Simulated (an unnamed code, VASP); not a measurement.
One calculation of BH3, two programs

```xyz
16
Lattice="4.0230 0.0000 0.0410 0.0000 5.7252 0.0000 -2.5726 0.0000 5.1737" Properties=species:S:1:pos:R:3 pbc="T T T"
B     0.9360    3.1145    3.3985
B    -0.7720    0.2519    4.4031
B     0.5143    2.6107    1.8162
B     2.2223    5.4733    0.8117
H     0.2583    2.7826    4.3348
H    -0.0942    5.6452    3.4668
H     1.1921    2.9426    0.8799
H     1.5446    0.0800    1.7479
H     0.1603    3.6806    2.4974
H     2.5763    0.8180    0.1305
H     1.2900    2.0446    2.7174
H    -1.1260    4.9072    5.0842
H     1.9069    3.8043    3.5599
H    -1.7429    0.9417    4.2417
H    -0.4566    1.9209    1.6548
H     3.1932    4.7835    0.9731
```

Alike in both runs: functional LDA; k mesh 6 × 4 × 6; occupations gaussian, width 0.02 eV; no spin polarisation.

The unnamed code relaxed the structure, and its values are those at the end. VASP's run is a single point on that final structure, the one shown.

```csv
,VASP,unnamed code
version,VASP 6.6.1,unnamed code
potentials or method,"VASP PAW LDA potentials, release 64 (B, H)","scalar-relativistic, plane waves, PAW"
plane-wave cutoff (eV),520,420
valence electrons in the cell,24,24
```

|  | VASP | unnamed code | unnamed code less VASP |
| --- | --- | --- | --- |
| gap on the k mesh at the Fermi level (eV) | 4.53 | 4.54 | +0.005 |
| least direct gap on the mesh (eV) | 4.85 | 4.85 | +0.004 |
| pressure (GPa) | -0.1 | 0.0 | +0.10 |
| rms of the force components (eV/Å) | 0.010 | 0.001 | -0.0089 |

LDA's correlation is that of Perdew and Zunger in VASP and of Perdew and Wang (1992) in the unnamed code.

Run times:

|  | unnamed code | VASP |
| --- | --- | --- |
| wall time | 8.7 s | not given |
| run on | 8 threads | 1 core |
| processor | Intel Xeon Platinum 8259CL (Skylake/Cascade Lake) | Intel Xeon 6975P-C (Granite Rapids) |
| launch command | `dft run input.yaml --threads 8 --pin off --max-ram 22528MiB --backend cpu --events-out ev --progress --plain --runs-dir out` | `mpirun -np 1 vasp_std > vasp.out` |

Each run was timed once on a host shared with other jobs, which can slow it. The unnamed code's time covers its whole relaxation, of 6 steps. The unnamed code was a development build. These times show the scale of the cost.
